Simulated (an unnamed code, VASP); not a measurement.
**Two plane-wave programs on Co**

```
Co
1.0
     2.54040    0.00000    0.00000
    -1.27020    2.20005    0.00000
     0.00000    0.00000    4.12346
Co
2
Direct
  0.33333 0.66667 0.25000
  0.66667 0.33333 0.75000
```

Change from the starting cell: volume scaled by 1.04, PAW files.

Alike in both runs: task single point; functional PBE; k mesh 15 × 15 × 8; occupations fermi-dirac, width 0.08 eV; collinear spin.

|  | VASP | unnamed code |
| --- | --- | --- |
| version | VASP 6.6.1 | unnamed code |
| potentials or method | VASP PAW PBE potentials, release 64 (Co) | PAW with the unnamed code's default frozen-core files, scalar-relativistic |
| plane-wave cutoff (eV) | 520 | 420 |
| valence electrons in the cell | 18 | 34 |

```tsv
	VASP	unnamed code	unnamed code less VASP
pressure (GPa)	-11.3	-11.0	+0.34
traceless stress, the component that is largest in VASP (GPa)	-0.31	-0.19	+0.118
net moment per atom (μB)	1.65	1.65	+0.005
size of the moment on the site where the two differ most (μB)	1.68	1.74	+0.056
```

Site moments also hang on the region over which each program counts them. VASP's potentials hold 18 valence electrons a cell and the unnamed code's 34, so a difference there can come from the potentials and not from the codes.

Run times:

- unnamed code: 9.8 s of wall time on 1 thread of an Intel Xeon Platinum 8275CL (Skylake/Cascade Lake), started by `dft run input.yaml --threads 1 --pin off --max-ram 3072MiB --backend cpu --events-out ev --progress --plain --runs-dir out`.

Each run was timed once on a shared host, so it is rough. A time includes anything else that the run computed. The unnamed code was a development build. These times show the scale of the cost.
